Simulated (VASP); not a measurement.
BaTiO3:

```xyz
5
Lattice="2.8277 1.6326 2.3177 -2.8277 1.6326 2.3177 0.0000 -3.2651 2.3177" Properties=species:S:1:pos:R:3 pbc="T T T"
Ba   -2.7004    1.6624    2.3728
Ti   -0.0605   -0.0667    3.6407
O    -0.0308   -1.5655    4.5301
O    -1.4487    0.8432    4.4791
O     1.4127    0.7592    4.5299
```

```yaml
Program: VASP 6.6.1
Task: relaxation of cell and atoms
Functional: BLYP
Dispersion: D3(BJ)
Potentials_or_basis: VASP PAW PBE potentials, release 64 (Ba_sv, Ti_sv, O)
Cutoff: 600 eV
k_mesh: 7 × 7 × 7
Occupations: fermi-dirac, width 0.05 eV
Spin: no spin polarisation
```

At the start: pressure 9.4 GPa; volume 12.84 Å³/atom.

How do energy, volume and symmetry change on relaxing?

Over 23 steps the energy falls by 64.5 meV/atom and the volume is 13.20 Å³/atom (+2.8 %); space group P1 (No. 1, to 0.1 Å) before, R3m (No. 160, to 0.1 Å).

The path:
```tsv
step	energy change (eV)	largest force (eV/Å)	pressure (GPa)	volume (Å³)
1	0.0000	2.5267	9.39	64.20
2	-0.0191	0.8124	-11.14	71.41
3	-0.2238	0.8496	-2.33	67.42
4	-0.2240	0.8635	-2.08	67.33
5	-0.2903	0.4815	-0.26	66.52
6	-0.3023	0.3233	1.18	65.98
7	-0.3175	0.1146	-0.84	66.59
8	-0.3175	0.1151	-0.85	66.58
9	-0.3204	0.1261	0.34	66.02
10	-0.3205	0.1212	0.29	66.08
11	-0.3216	0.0440	-0.08	66.11
12	-0.3216	0.0473	-0.16	66.11
13	-0.3220	0.0293	0.08	65.99
14	-0.3220	0.0285	0.12	65.96
15	-0.3222	0.0194	-0.02	66.03
16	-0.3222	0.0188	-0.08	66.04
17	-0.3222	0.0142	-0.02	66.01
18	-0.3222	0.0213	0.04	66.00
19	-0.3222	0.0187	0.02	66.00
20	-0.3222	0.0164	0.01	66.00
21	-0.3223	0.0100	0.00	66.00
22	-0.3223	0.0106	0.00	66.00
23	-0.3223	0.0083	0.00	66.00
```

Final structure:
```cif
data_structure
_symmetry_space_group_name_H-M 'P 1'
_symmetry_Int_Tables_number 1
_cell_length_a 4.0439
_cell_length_b 4.0251
_cell_length_c 4.0549
_cell_angle_alpha 89.872
_cell_angle_beta 89.816
_cell_angle_gamma 89.860
_cell_volume 66.00
loop_
_atom_site_label
_atom_site_type_symbol
_atom_site_fract_x
_atom_site_fract_y
_atom_site_fract_z
_atom_site_occupancy
Ba1 Ba 0.00240 0.00081 0.00308 1
Ti1 Ti 0.51524 0.51187 0.51669 1
O1 O 0.49019 0.49089 0.98045 1
O2 O 0.48912 0.98430 0.48896 1
O3 O 0.98175 0.49083 0.48952 1
```

Caveat: the PAW data sets were made with another functional, which shifts forces and pressure a little.

Run time: the BLYP+D3(BJ) cell relaxation behind this (5 atoms in its input) took 82 min of wall time on one MPI rank of Intel Xeon 8259CL. Launch command: `mpirun -np 1 vasp_std > vasp.out`. The host was shared, so the time is rough.
